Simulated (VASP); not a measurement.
# Sb (R-3m) in VASP: notebook, part 2 of 2

VASP 6.6.1.

### 3 Relaxation of cell and atoms, LDA

This run uses another cell than the first one, of 30.21 Å³/atom.

INCAR reads:

```
ALGO = Normal
EDIFF = 1E-6
EDIFFG = -0.01
ENCUT = 600
GGA = CA
IBRION = 2
ISIF = 3
ISMEAR = 0
LASPH = True
LCHARG = False
LREAL = False
LWAVE = False
NELM = 60
NSW = 80
PREC = Accurate
SIGMA = 0.05
```

KPOINTS reads:

```
k-points
0
Gamma
  12 12 12
```

POSCAR reads:

```
Sb
1.0
    2.1107707375      1.2186540535      3.9141663933
   -2.1107707375      1.2186540535      3.9141663933
    0.0000000000     -2.4373081070      3.9141663933
Sb
2
Direct
    0.2275400000      0.2275400000      0.2275400000
    0.7724600000      0.7724600000      0.7724600000
```

Potentials or basis: VASP PAW LDA potentials, release 64 (Sb).

The run is started by

```
> cat potpaw_LDA.64/Sb/POTCAR > POTCAR
> mpirun -np 1 vasp_std > vasp.out
```

OUTCAR:

```text
EDIFF = 1E-6
   EDIFFG = -0.01
   ENCUT = 600
   GGA = CA
   IBRION = 2
   ISIF = 3
   ISMEAR = 0
   LASPH = True
   LREAL = False
   NELM = 60
   NSW = 80
   PREC = Accurate

 ion  position               nearest neighbor table
   1  0.228  0.228  0.228-   2 2.83   2 2.83   2 2.83   2 3.48   2 3.48   2 3.48
   2  0.772  0.772  0.772-   1 2.83   1 2.83   1 2.83   1 3.48   1 3.48   1 3.48

  LATTYP: Found a trigonal (rhomboedric) cell.
 ALAT       =     4.6109835570
 COS(alpha) =     0.5808929386

  Lattice vectors:

 A1 = (   2.1107707375,   1.2186540535,   3.9141663933)
 A2 = (  -2.1107707375,   1.2186540535,   3.9141663933)
 A3 = (   0.0000000000,  -2.4373081070,   3.9141663933)

Analysis of symmetry for initial positions (statically):
=====================================================================
 Subroutine PRICEL returns:
 Original cell was already a primitive cell.

 Routine SETGRP: Setting up the symmetry group for a
 trigonal (rhombohedral) supercell.

 Subroutine GETGRP returns: Found 12 space group operations
 (whereof 12 operations were pure point group operations)
 out of a pool of 12 trial point group operations.

The static configuration has the point symmetry D_3d.

Analysis of symmetry for dynamics (positions and initial velocities):
=====================================================================
 Subroutine PRICEL returns:
 Original cell was already a primitive cell.

 Routine SETGRP: Setting up the symmetry group for a
 trigonal (rhombohedral) supercell.

 Subroutine GETGRP returns: Found 12 space group operations
 (whereof 12 operations were pure point group operations)
 out of a pool of 12 trial point group operations.

The dynamic configuration has the point symmetry D_3d.

 Subroutine INISYM returns: Found 12 space group operations
 (whereof 12 operations are pure point group operations),
 and found     1 'primitive' translations

[... 143 lines left out ...]

  energy without entropy =       -9.53259693  energy(sigma->0) =       -9.53271981

------------------------ aborting loop because EDIFF is reached ----------------------------------------

  FORCE on cell =-STRESS in cart. coord.  units (eV):
  Direction    XX          YY          ZZ          XY          YZ          ZX
  --------------------------------------------------------------------------------------
  -------------------------------------------------------------------------------------
  Total        1.0482262      1.0482262      0.2300743      0.0000000      0.0000000      0.0000000
  in kB       27.8005609     27.8005609      6.1019221      0.0000000      0.0000000      0.0000000
  external PRESSURE =      20.5676813 kB  Pullay stress =       0.0000000 kB
[... 89 lines left out ...]
  FREE ENERGIE OF THE ION-ELECTRON SYSTEM (eV)
  ---------------------------------------------------
  free  energy   TOTEN  =        -9.5744871562 eV

  energy  without entropy=       -9.5741599146  energy(sigma->0) =       -9.57432354

[... ionic steps 4 to 14 ...]

--------------------------------------- Ionic step       15  -------------------------------------------

 number of electron      10.0000000 magnetization

------------------------ aborting loop because EDIFF is reached ----------------------------------------
[... 67 lines left out ...]
--------------------------------------- Ionic step       17  -------------------------------------------

 number of electron      10.0000000 magnetization

 Free energy of the ion-electron system (eV)
  ---------------------------------------------------
  ext. energy  EPLUGINS =         0.00000000
  ---------------------------------------------------
  free energy    TOTEN  =        -9.62916815 eV

  energy without entropy =       -9.62898446  energy(sigma->0) =       -9.62907631

 E-fermi :   7.4215     XC(G=0):  -9.8634

 val. band max:        7.4114408336   @ k =   0.5000   0.5000   0.5000
 cond. band min:       7.4292616797   @ k =  -0.4167   0.5000   0.4167
 fundamental gap:      0.0178208461
 Fermi energy:         7.4214662600

 k-point     1 :       0.0000    0.0000    0.0000
  band No.  band energies     occupation
      1      -5.3863      2.00000
      2       2.8247      2.00000
      3       5.5319      2.00000
      4       5.6495      2.00000
      5       5.6495      2.00000
      6       9.8825      0.00000
      7      10.3540      0.00000
      8      10.3540      0.00000
      9      12.4199      0.00000
[... 265 lines left out ...]
 k-point    24 :      -0.4167    0.1667    0.0000
  band No.  band energies     occupation
      1      -2.7816      2.00000
      2      -2.1012      2.00000
      3       3.7603      2.00000
      4       5.3511      2.00000
      5       5.7929      2.00000
      6       8.4469      0.00000
      7       8.8908      0.00000
      8      10.6776      0.00000
      9      14.1220      0.00000

 [... further k-points ...]

------------------------ aborting loop because EDIFF is reached ----------------------------------------

  FORCE on cell =-STRESS in cart. coord.  units (eV):
  Direction    XX          YY          ZZ          XY          YZ          ZX
  --------------------------------------------------------------------------------------
  -------------------------------------------------------------------------------------
  Total       -0.0091865     -0.0091865      0.0074809      0.0000000     -0.0000000     -0.0000000
  in kB       -0.2516826     -0.2516826      0.2049521      0.0000000     -0.0000000     -0.0000000
  external PRESSURE =      -0.0994710 kB  Pullay stress =       0.0000000 kB
[... 17 lines left out ...]
  FREE ENERGIE OF THE ION-ELECTRON SYSTEM (eV)
  ---------------------------------------------------
  free  energy   TOTEN  =        -9.6291681493 eV

  energy  without entropy=       -9.6289844639  energy(sigma->0) =       -9.62907631

 reached required accuracy - stopping structural energy minimisation
```

OSZICAR:

```text
N       E                     dE             d eps       ncg     rms          rms(c)
DAV:   1     0.437950850152E+02    0.43795E+02   -0.39660E+03  3402   0.980E+02
DAV:   2    -0.756036419527E+01   -0.51355E+02   -0.50483E+02  4796   0.133E+02
DAV:   3    -0.955714234638E+01   -0.19968E+01   -0.19766E+01  4228   0.322E+01
[... 101 lines left out ...]
       N       E                     dE             d eps       ncg     rms          rms(c)
DAV:   1    -0.962918836731E+01   -0.31999E-04   -0.19613E-03  3557   0.257E-01    0.187E-02
DAV:   2    -0.962917678955E+01    0.11578E-04   -0.55062E-05  3538   0.570E-02    0.132E-02
DAV:   3    -0.962916819533E+01    0.85942E-05   -0.21412E-05  3626   0.254E-02    0.292E-03
DAV:   4    -0.962916814934E+01    0.45986E-07   -0.29185E-07  1826   0.509E-03
  17 F= -.96291681E+01 E0= -.96290763E+01  d E =-.115039E-04
```

CONTCAR:

```text
Sb
   1.00000000000000
     2.1513052726352209    1.2420566782721745    3.6476638819948524
    -2.1513052726352209    1.2420566782721745    3.6476638819948524
     0.0000000000000000   -2.4841133565443489    3.6476638819948524
  Sb
     2
Direct
     0.2364406177108230    0.2364406177108230    0.2364406177108230
     0.7635593822891772    0.7635593822891772    0.7635593822891772

  0.00000000E+00  0.00000000E+00  0.00000000E+00
  0.00000000E+00  0.00000000E+00  0.00000000E+00
```

Run time: 17 min. Hardware: 1 thread of Intel Xeon Platinum 8259CL at 2.50GHz (Skylake/Cascade Lake), shared host; peak memory 0.28 GiB.

What came out:

```
Free energy                           : -9.6292 eV
Relaxed volume                        : 29.24 Å³/atom
Relaxed cell                          : a = 4.413 Å, b = 4.413 Å, c = 4.413 Å, α = 58.35°, β = 58.35°, γ = 58.35°
Space group after relaxing (to 0.1 Å) : R-3m (No. 166)
Energy gained by relaxing             : 48.2 meV/atom
Ionic steps                           : 17
Pressure after relaxing               : 0.0 GPa
Largest force after relaxing          : 0.003 eV/Å
Band gap on the k mesh                : zero (bands 5 and 6 overlap by 0.26 eV)
```

Forces on the atoms (eV/Å):
```
Sb   0.000  0.000  0.003
Sb   0.000  0.000 -0.003
```

Step by step:
| step | energy change (eV) | largest force (eV/Å) | pressure (GPa) | volume (Å³) |
| --- | --- | --- | --- | --- |
| 1 | 0.0000 | 0.8755 | 2.06 | 60.41 |
| 2 | -0.0329 | 0.0172 | -2.68 | 63.86 |
| 3 | -0.0416 | 0.2631 | -1.32 | 62.72 |
| 4 | -0.0660 | 0.1886 | -0.89 | 61.31 |
| 5 | -0.0919 | 0.0437 | 0.69 | 58.12 |
| 6 | -0.0948 | 0.1056 | -0.50 | 58.73 |
| 7 | -0.0955 | 0.0652 | -0.16 | 58.54 |
| 8 | -0.0962 | 0.0191 | 0.06 | 58.33 |
| 9 | -0.0962 | 0.0174 | 0.06 | 58.32 |
| 10 | -0.0962 | 0.0135 | 0.08 | 58.31 |
| 11 | -0.0962 | 0.0165 | 0.07 | 58.32 |
| 12 | -0.0963 | 0.0150 | -0.04 | 58.45 |
| 13 | -0.0963 | 0.0149 | -0.05 | 58.43 |
| 14 | -0.0963 | 0.0151 | -0.04 | 58.42 |
| 15 | -0.0963 | 0.0026 | 0.02 | 58.42 |
| 16 | -0.0963 | 0.0009 | 0.03 | 58.42 |
| 17 | -0.0963 | 0.0030 | -0.01 | 58.48 |

Final structure:
```
Sb
1.0
     2.15131    1.24206    3.64766
    -2.15131    1.24206    3.64766
     0.00000   -2.48411    3.64766
Sb
2
Direct
  0.23644 0.23644 0.23644
  0.76356 0.76356 0.76356
```

Caveat: spin-orbit coupling is left out, which moves the levels of the heavy elements.

The gap in the log of VASP goes by the Fermi energy; the results here count the filled bands.